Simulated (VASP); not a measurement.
# Na2Ta2AlSi (P4mm) in VASP: further runs, part 2 of 2

VASP 6.6.1. The steps go on from the part before.

## Step 4: Single point, PBE

INCAR

```
SYSTEM = Na2Ta2AlSi
ALGO = Normal
EDIFF = 1E-6
ENCUT = 500
GGA = PE
GGA_COMPAT = .False.
ISIF = 2
ISMEAR = 0
LASPH = .True.
LCHARG = .False.
LREAL = .False.
LWAVE = .False.
NBANDS = 30
NELM = 120
PREC = Accurate
SIGMA = 0.1
```

KPOINTS

```
k-points
0
Gamma
  6 6 2
  0 0 0
```

POSCAR

```
Na2Ta2AlSi
1.0
    3.6445963445      0.0000000000      0.0000000000
    0.0000000000      3.6445963445      0.0000000000
    0.0000000000      0.0000000000      8.3338814150
Na Ta Al Si
2 2 1 1
Direct
    0.5000000000      0.0000000000      0.9906598597
    0.0000000000      0.5000000000      0.9906598597
    0.5000000000      0.5000000000      0.6079572601
    0.0000000000      0.0000000000      0.4085525845
    0.5000000000      0.5000000000      0.2869534259
    0.0000000000      0.0000000000      0.7152170601
```

Potentials or basis: VASP PAW PBE potentials, release 64 (Na_pv, Ta_pv, Al, Si).

The run is started by

```
$ cat potpaw_PBE.64/Na_pv/POTCAR potpaw_PBE.64/Ta_pv/POTCAR potpaw_PBE.64/Al/POTCAR potpaw_PBE.64/Si/POTCAR > POTCAR
$ mpirun -np 1 vasp_std > vasp.out
```

OUTCAR:

```text
SYSTEM = Na2Ta2AlSi
   EDIFF = 1E-6
   ENCUT = 500
   GGA = PE
   ISIF = 2
   ISMEAR = 0
   LASPH = .True.
   LREAL = .False.
   NELM = 120
   PREC = Accurate

 ion  position               nearest neighbor table
   1  0.500  0.000  0.991-   2 2.58   2 2.58   2 2.58   2 2.58   6 2.93   6 2.93   5 3.07   5 3.07

   2  0.000  0.500  0.991-   1 2.58   1 2.58   1 2.58   1 2.58   6 2.93   6 2.93   5 3.07   5 3.07

   3  0.500  0.500  0.608-   5 2.68   6 2.73   6 2.73   6 2.73   6 2.73   4 3.07   4 3.07   4 3.07
                             4 3.07
   4  0.000  0.000  0.409-   6 2.56   5 2.77   5 2.77   5 2.77   5 2.77   3 3.07   3 3.07   3 3.07
                             3 3.07
   5  0.500  0.500  0.287-   3 2.68   4 2.77   4 2.77   4 2.77   4 2.77   1 3.07   2 3.07   2 3.07
                             1 3.07
   6  0.000  0.000  0.715-   4 2.56   3 2.73   3 2.73   3 2.73   3 2.73   1 2.93   1 2.93   2 2.93
                             2 2.93

  LATTYP: Found a simple tetragonal cell.
 ALAT       =     3.6445963445
 C/A-ratio  =     2.2866404472

  Lattice vectors:

 A1 = (   3.6445963445,   0.0000000000,   0.0000000000)
 A2 = (   0.0000000000,   3.6445963445,   0.0000000000)
 A3 = (   0.0000000000,   0.0000000000,   8.3338814150)

Analysis of symmetry for initial positions (statically):
=====================================================================
 Subroutine PRICEL returns:
 Original cell was already a primitive cell.

 Routine SETGRP: Setting up the symmetry group for a
 simple tetragonal supercell.

 Subroutine GETGRP returns: Found  8 space group operations
 (whereof  8 operations were pure point group operations)
 out of a pool of 16 trial point group operations.

The static configuration has the point symmetry C_4v.

Analysis of symmetry for dynamics (positions and initial velocities):
[... 133 lines left out ...]
     AMIX     =   0.40;   BMIX     =  1.00
     AMIX_MAG =   1.60;   BMIX_MAG =  1.00
  volume/ion in A,a.u.               =      18.45       124.51
  Fermi-wavevector in a.u.,A,eV,Ry     =   1.194489  2.257257 19.412855  1.426805
  Thomas-Fermi vector in A             =   2.330478
   LORBIT       =      0    0 simple, 1 ext, 2 COOP (PROOUT), +10 PAW based schemes
   GGA     = PE    functional components
   LHFCALC =     F    Hartree Fock is set to
   AEXX    =    0.0000 exact exchange contribution
   IVDW    =     0    specifies the selected vdW correction
   LEPSILON=     F    determine dielectric tensor
   LRPA    =     F    only Hartree local field effects (RPA)
 non-spin polarized calculation
 Gauss-broadening in eV      SIGMA  =   0.10
  energy-cutoff  :      500.00
  volume of cell :      110.70
 maximum number of plane-waves:      2831
 NGX is ok and might be reduce to    28

 number of electron      43.0000034 magnetization

 Free energy of the ion-electron system (eV)
  ---------------------------------------------------
  ext. energy  EPLUGINS =         0.00000000
  ---------------------------------------------------
  free energy    TOTEN  =       -34.16377155 eV

  energy without entropy =      -34.15304443  energy(sigma->0) =      -34.15840799

 E-fermi :   5.1853     XC(G=0): -10.3668

 val. band max:        5.1718841391   @ k =   0.0000   0.0000   0.5000
 cond. band min:       5.1884360453   @ k =   0.0000   0.0000   0.0000
 fundamental gap:      0.0165519061
 Fermi energy:         5.1853314900

 k-point     1 :       0.0000    0.0000    0.0000
  band No.  band energies     occupation
      1     -29.4823      2.00000
      2     -29.4823      2.00000
      3     -29.4409      2.00000
      4     -29.2710      2.00000
      5     -29.1621      2.00000
      6     -29.1621      2.00000
[... 649 lines left out ...]
     29       8.5687      0.00000
     30       8.5687      0.00000

------------------------ aborting loop because EDIFF is reached ----------------------------------------

  FORCE on cell =-STRESS in cart. coord.  units (eV):
  Direction    XX          YY          ZZ          XY          YZ          ZX
  --------------------------------------------------------------------------------------
  -------------------------------------------------------------------------------------
  Total       -0.0313892     -0.0313892      0.2817099      0.0000000      0.0000000      0.0000000
  in kB       -0.4543023     -0.4543023      4.0772415      0.0000000      0.0000000      0.0000000
  external PRESSURE =       1.0562123 kB  Pullay stress =       0.0000000 kB

 VOLUME and BASIS-vectors are now :
 -----------------------------------------------------------------------------
  energy-cutoff  :      500.00
  volume of cell :      110.70
      direct lattice vectors                 reciprocal lattice vectors
     3.644596345  0.000000000  0.000000000     0.274378808  0.000000000  0.000000000
     0.000000000  3.644596345  0.000000000     0.000000000  0.274378808  0.000000000
     0.000000000  0.000000000  8.333881415     0.000000000  0.000000000  0.119992108

 POSITION                                       TOTAL-FORCE (eV/Angst)
 -----------------------------------------------------------------------------------
      1.82230      0.00000      8.25604        -0.000000      0.000000      0.049073
      0.00000      1.82230      8.25604        -0.000000     -0.000000      0.049073
      1.82230      1.82230      5.06664        -0.000000      0.000000     -0.071376
      0.00000      0.00000      3.40483         0.000000      0.000000      0.092856
      1.82230      1.82230      2.39144        -0.000000      0.000000     -0.166598
      0.00000      0.00000      5.96053        -0.000000      0.000000      0.046971
 -----------------------------------------------------------------------------------
    total drift:                                0.000000     -0.000000      0.000787

  FREE ENERGIE OF THE ION-ELECTRON SYSTEM (eV)
  ---------------------------------------------------
  free  energy   TOTEN  =       -34.1637715482 eV

  energy  without entropy=      -34.1530444260  energy(sigma->0) =      -34.15840799
```

OSZICAR:

```text
N       E                     dE             d eps       ncg     rms          rms(c)
DAV:   1     0.384144748811E+03    0.38414E+03   -0.21635E+04  1200   0.147E+03
DAV:   2    -0.118284294749E+02   -0.39597E+03   -0.38541E+03  1218   0.423E+02
DAV:   3    -0.357442098523E+02   -0.23916E+02   -0.23013E+02  1536   0.104E+02
DAV:   4    -0.365220098267E+02   -0.77780E+00   -0.76834E+00  1460   0.164E+01
DAV:   5    -0.365461162298E+02   -0.24106E-01   -0.24079E-01  1624   0.310E+00    0.178E+01
DAV:   6    -0.344895793441E+02    0.20565E+01   -0.66578E+00  1374   0.112E+01    0.723E+00
DAV:   7    -0.342271100129E+02    0.26247E+00   -0.16545E+00  1428   0.603E+00    0.246E+00
DAV:   8    -0.341751178349E+02    0.51992E-01   -0.41631E-01  1480   0.351E+00    0.987E-01
DAV:   9    -0.341674242021E+02    0.76936E-02   -0.95707E-02  1520   0.158E+00    0.526E-01
DAV:  10    -0.341637571824E+02    0.36670E-02   -0.15899E-02  1454   0.874E-01    0.210E-01
DAV:  11    -0.341637853156E+02   -0.28133E-04   -0.19388E-03  1428   0.239E-01    0.115E-01
DAV:  12    -0.341637748070E+02    0.10509E-04   -0.32280E-04  1430   0.112E-01    0.415E-02
DAV:  13    -0.341637727941E+02    0.20129E-05   -0.57093E-05  1526   0.576E-02    0.123E-02
DAV:  14    -0.341637723296E+02    0.46454E-06   -0.10125E-05  1410   0.192E-02    0.628E-03
DAV:  15    -0.341637715482E+02    0.78144E-06   -0.15326E-06   956   0.773E-03
   1 F= -.34163772E+02 E0= -.34158408E+02  d E =-.107271E-01
```

stdout:

```text
POSCAR found type information on POSCAR NaTaAlSi
 POSCAR found :  4 types and       6 ions
 scaLAPACK will be used
 LDA part: xc-table for (Slater+PW92), standard interpolation
 POSCAR, INCAR and KPOINTS ok, starting setup
 FFT: planning ... GRIDC
 FFT: planning ... GRID_SOFT
 FFT: planning ... GRID
 WAVECAR not read
 entering main loop
```

It took 68 s on 1 thread of Intel Xeon (Emerald Rapids), shared host; peak memory 0.25 GiB.

What came out:

```
Free energy            : -34.1638 eV
Pressure               : 0.1 GPa
Largest force          : 0.167 eV/Å
Band gap on the k mesh : zero (an odd number of electrons rules out a gap without spin polarisation)
```

Forces on the atoms (eV/Å):
```
Na   0.000  0.000  0.049
Na   0.000  0.000  0.049
Ta   0.000  0.000 -0.071
Ta   0.000  0.000  0.093
Al   0.000  0.000 -0.167
Si   0.000  0.000  0.047
```

Stress tensor (GPa, compression positive):
```
-0.05  0.00  0.00
 0.00 -0.05  0.00
 0.00  0.00  0.41
```

Caveat: the k points lie up to 0.38 Å⁻¹ apart, too coarse for converged energies and pressures of a metal; spin-orbit coupling is left out, which moves the levels of the heavy elements.

## Step 5: Overview

| task | cell | k mesh | cutoff (eV) | smearing | gap on the mesh (eV) | pressure (GPa) | largest force (eV/Å) |
| --- | --- | --- | --- | --- | --- | --- | --- |
| single point | a = 3.645, b = 3.645, c = 8.334 Å, 6 atoms, atomic positions A | 4 × 4 × 3 | 520 | gaussian 0.2 eV | none | 0.2 | 0.07 |
| relaxation of cell and atoms | relaxed from a = 4.095, b = 4.095, c = 6.561 Å, 6 atoms, atomic positions B | 4 × 4 × 3 | 600 | gaussian 0.2 eV | none | -0.1 | 0.04 |
| single point | a = 3.645, b = 3.645, c = 8.334 Å, 6 atoms, atomic positions A | 6 × 6 × 2 | 500 | gaussian 0.1 eV | none | 0.1 | 0.17 |

Alike in all rows: level PBE; potentials or basis VASP PAW PBE potentials, release 64 (Na_pv, Ta_pv, Al, Si); no spin polarisation.

Caveats: all runs use coarse meshes; spin-orbit coupling is left out, which moves the levels of the heavy elements; a cell axis changed by over 15 % at a fixed basis, so the end point is rough (at least some runs); the relaxation stopped at a loose force limit of 0.08 eV/Å, so its end isn't a converged minimum (at least some runs).

Absolute energies hang on the potentials; compare differences alone.

The gap in the log of VASP goes by the Fermi energy; the results here count the filled bands.